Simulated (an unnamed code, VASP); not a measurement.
**One calculation of Cu12CO, two programs**

```
Cu O C
1.0
     5.03937    0.00000    0.00000
    -2.51968    4.36422    0.00000
     0.00000    0.00000   22.87219
Cu O C
12 1 1
Direct
  0.33333 0.16667 0.17488
  0.33333 0.66667 0.17488
  0.83333 0.16667 0.17488
  0.83333 0.66667 0.17488
  0.16667 0.33333 0.26500
  0.16667 0.83333 0.26500
  0.66667 0.33333 0.26500
  0.66667 0.83333 0.26500
  0.00000 0.00000 0.35511
  0.00000 0.50000 0.35511
  0.50000 0.00000 0.35511
  0.50000 0.50000 0.35511
  0.25000 0.16667 0.51251
  0.25000 0.16667 0.56279
```

Alike in both runs: task single point; functional PBE; dispersion D3(BJ); k mesh 6 × 6 × 1; occupations gaussian, width 0.1 eV; no spin polarisation.

```csv
,VASP,unnamed code
version,VASP 6.6.1,unnamed code
potentials or method,"VASP PAW PBE potentials, release 64 (Cu, O, C)","scalar-relativistic, plane waves, PAW"
plane-wave cutoff (eV),520,420
valence electrons in the cell,142,238
```

|  | VASP | unnamed code | unnamed code less VASP |
| --- | --- | --- | --- |
| gap on the k mesh at the Fermi level (eV) | none | none | - |
| rms of the force components (eV/Å) | 0.158 | 0.341 | +0.1828 |

Atom by atom the forces differ by 0.184 eV/Å (rms over components). A gap of «none» marks a metal or a gap that the smearing closes. One of these differences is far larger than is usual between the two programs; its cause wasn't traced. VASP's potentials hold 142 valence electrons a cell and the unnamed code's 238, so a difference there can come from the potentials and not from the codes.

Noted on VASP's run: the standard files for N, O and F lose accuracy on very short bonds.

Cost of the runs:

- unnamed code: 40 s of wall time on 4 threads of an Arm Neoverse V2, started by `dft run input.yaml --threads 4 --pin off --max-ram 12288MiB --backend cpu --events-out ev --progress --plain --runs-dir out`.

Each run was timed once on a shared host, so it is rough. A time includes anything else that the run computed. The unnamed code was a development build.
